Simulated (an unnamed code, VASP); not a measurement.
# Sr2AlO: VASP beside the unnamed code

File INCAR:

```
  PREC = Accurate
  ENCUT = 600
  EDIFF = 1E-7
  ISMEAR = 0
  SIGMA = 0.2
  LREAL = F
  LASPH = T
  NELM = 120
  ALGO = Normal
  ISIF = 3
  LWAVE = F
  LCHARG = F
  GGA = PE
  IBRION = 2
  NSW = 36
  EDIFFG = -0.08
  GGA_COMPAT = F
  NELMIN = 4
```

File KPOINTS:

```
regular mesh
0
Gamma
  4 4 5
```

POSCAR

```
Sr2AlO
1.0
    4.5464830100      0.0000000000      0.0000000000
    0.0000000000      4.5464830100      0.0000000000
    0.0000000000      0.0000000000      3.9196165000
Sr Al O
2 1 1
Direct
    0.5000000000      0.0000000000      0.0000000000
    0.0000000000      0.5000000000      0.0000000000
    0.0000000000      0.0000000000      0.0000000000
    0.5000000000      0.5000000000      0.5000000000
```

Input for the unnamed code:

```yaml
crystal:
  lattice:
    - [4.54648301, 0.0, 0.0]
    - [0.0, 4.54648301, 0.0]
    - [0.0, 0.0, 3.9196165]
  atoms:
    - { symbol: Sr, position: [0.5, 0.0, 0.0] }
    - { symbol: Sr, position: [0.0, 0.5, 0.0] }
    - { symbol: Al, position: [0.0, 0.0, 0.0] }
    - { symbol: O, position: [0.5, 0.5, 0.5] }
basis:
  ecutwfc: 420
kpoints:
  mp_grid: { grid: [4, 4, 5] }
hamiltonian:
  xc: pbe
scf:
  occupations: { method: gaussian, width: 0.2 }
  lower_state_search: "off"
output:
  forces: true
  stress: true
  eigenvalues: true
relax:
  adjacent_minimum: "off"
  f_tol: 0.08
  max_steps: 16
  cell: { stress_tol: 0.8 }
```

Change from the starting cell: species swapped into the CaFeO2 type (P4/mmm, No. 123).

Alike in both runs: task relaxation of cell and atoms; functional PBE; k mesh 4 × 4 × 5; occupations gaussian, width 0.2 eV; no spin polarisation.

```csv
,VASP,unnamed code
version,VASP 6.6.1,unnamed code
potentials or method,"VASP PAW PBE potentials, release 64 (Sr_sv, Al, O), cutoff 600 eV","scalar-relativistic, plane waves, PAW"
valence electrons in the cell,29,29
```

|  | VASP | unnamed code | unnamed code less VASP |
| --- | --- | --- | --- |
| gap on the k mesh at the Fermi level, each at its own relaxed structure (eV) | none | none | - |
| relaxed volume (Å³/atom) | 28.06 | 28.25 | +0.195 |
| relaxed cell length with the largest relative difference (Å) | 5.741 | 5.770 | +0.0285 |

A gap of «none» marks a metal or a gap that the smearing closes.

Noted on VASP's run: the volume moved by over 15 %.

Cost of the runs:

|  | VASP | unnamed code |
| --- | --- | --- |
| wall time | not given | 7.6 s |
| run on | 1 core | 1 thread |
| processor | Intel Xeon 8259CL | AMD EPYC 9R45 (Zen 5) |
| launch command | `mpirun -np 1 vasp_std > vasp.out` | `dft run input.yaml --threads 1 --pin off --max-ram 2560MiB --backend cpu --events-out ev --progress --plain --runs-dir out` |

Each run was timed once on a host shared with other jobs, which can slow it. The unnamed code's time covers its whole relaxation, of 10 steps. The unnamed code was a development build.
